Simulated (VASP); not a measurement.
## WS2 (g.pb): single point with PBEsol+D4

The system is WS2 (g.pb), a slab with vacuum.

```
S W
1.0
     3.13074    0.00000    0.00000
    -1.56537    2.71130    0.00000
     0.00000    0.00000   25.01524
S W
2 1
Direct
  0.66667 0.33333 0.58080
  0.66667 0.33333 0.70778
  0.00000 0.00000 0.64518
```

| Item | Value |
| --- | --- |
| Program | VASP 6.6.1 |
| Task | single point |
| Functional | PBEsol |
| Dispersion | D4 |
| Potentials or basis | VASP PAW PBE potentials, release 64 (S, W_sv) |
| Cutoff | 400 eV |
| k mesh | 12 × 12 × 1 |
| Occupations | gaussian, width 0.04 eV |
| Spin | no spin polarisation |

* Largest force: 0.732 eV/Å
* Band gap on the k mesh: 1.92 eV, indirect (least direct gap 2.05 eV)
* Dispersion energy per atom: -0.175 eV

Forces in eV/Å, atoms in the order of the input:
```
S    0.000  0.000  0.699
S    0.000  0.000  0.033
W    0.000  0.000 -0.732
```

Levels at points of the mesh, in eV from the valence-band top:
```tsv
k point	band 11	band 12	band 13	band 14	band 15	band 16
(0.00, 0.00, 0.00)	-1.46	-1.46	-0.26	2.97	2.97	3.17
(0.50, 0.00, 0.00)	-2.29	-1.10	-0.99	3.09	3.42	4.04
```

Run time: 2.1 min on 1 thread of Intel Xeon 8259CL (shared host), peak memory 0.25 GiB.

Caveat: the PAW data sets were made with another functional, which shifts forces and pressure a little; spin-orbit coupling is left out, which moves the levels of the heavy elements.
